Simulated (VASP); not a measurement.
Fe3N, 8 atoms in the cell. The structure is hexagonal, space group P6_322 (No. 182). Conventional cell: a = 4.789 Å, b = 4.789 Å, c = 4.410 Å, α = 90.00°, β = 90.00°, γ = 120.00°. Fe (site symmetry 2) has 2 N at 1.94 Å within 2.6 Å. Within 2.6 Å of N (site symmetry 32) lie 6 Fe at 1.94 Å. 

```yaml
Program: VASP 6.6.1
Task: single point
Functional: LDA
Potentials_or_basis: VASP PAW LDA potentials, release 64 (Fe, N)
Cutoff: 520 eV
k_mesh: 5 × 5 × 5
Occupations: gaussian, width 0.03 eV
Spin: collinear spin, ferrimagnetic start
Starting_moments: "[4.0, -4.0, -4.0, 4.0, -4.0, -4.0, 0.0, 0.0] μB"
Hubbard_terms: Fe d U = 4.9 eV
Dipole_correction: no
Further_INCAR_settings: ALGO = Normal; EDIFF = 1e-07; NBANDS = 43
```

Potentials or basis: VASP PAW LDA potentials, release 64 (Fe, N).

Run with:

```sh
$ cat potpaw_LDA.64/Fe/POTCAR potpaw_LDA.64/N/POTCAR > POTCAR
$ mpirun -np 1 vasp_std > vasp.out
```

Hardware: 1 thread of Intel(R) Xeon(R) Platinum 8259CL CPU @ 2.50GHz (Skylake/Cascade Lake) (shared host).

Task: Estimate the wall time of this run.

Result: It took 12 min on 1 thread of Intel(R) Xeon(R) Platinum 8259CL CPU @ 2.50GHz (Skylake/Cascade Lake) (shared host), peak memory 0.28 GiB. Counts: scf iterations 54, k points 27.
